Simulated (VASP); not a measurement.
Runs of VASP 6.6.1 on YSb. The structure is cubic, space group F-43m (No. 216). The conventional cell has a = 6.937 Å, b = 6.937 Å, c = 6.937 Å, α = 90.00°, β = 90.00°, γ = 90.00°. Y (site symmetry -43m) has 4 Sb at 3.00 Å within 4.0 Å. Sb (site symmetry -43m) has 4 Y at 3.00 Å within 4.0 Å. 

```tsv
level	potentials or basis	k mesh	cutoff (eV)	grid for exact exchange (PRECFOCK)	share of exact exchange	screening parameter	gap on the mesh (eV)	pressure (GPa)
PBE	VASP PAW PBE potentials, release 64 (Y_sv, Sb)	4 × 4 × 4	500	-	-	-	1.45	0.3
HSE06	VASP PAW PBE potentials, release 64 (Y_sv, Sb)	4 × 4 × 4	400	Normal	0.25	0.2079 1/Å	(a)	(b)
r2SCAN	VASP PAW PBE potentials, release 64 (Y_sv, Sb)	4 × 4 × 4	550	-	-	-	1.74	0.1
PBE	VASP PAW PBE potentials, release 64 (Y_sv, Sb)	6 × 6 × 6	500	-	-	-	1.45	0.3
LDA	VASP PAW LDA potentials, release 64 (Y_sv, Sb)	4 × 4 × 4	500	-	-	-	1.36	-2.3
```

Alike in all rows: task single point; no spin polarisation; cell as given; smearing gaussian 0.01 eV.

Question: Estimate the missing entries.

Answer: (a) 2.14; (b) -0.3.

Caveats: the structure was generated, so it needn't be the stable form of YSb; spin-orbit coupling is left out, which moves the levels of the heavy elements; the PAW data sets were made with another functional, which shifts forces and pressure a little (at least some runs).

A k mesh can miss the band edges, and the runs leave out spin-orbit coupling on Sb, Y.

Wall times with 2 atoms in the input: LDA single point, 21 s; PBE single point (2 runs), 31 to 45 s each; r2SCAN single point, 2.1 min; HSE06 single point, 3.6 min. They ran on one MPI rank of Intel Xeon (Emerald Rapids) or Intel Xeon 8481C. Launch command: `mpirun -np 1 vasp_std > vasp.out`. This isn't a like-for-like benchmark. The hosts were shared with other jobs, which can slow a run.
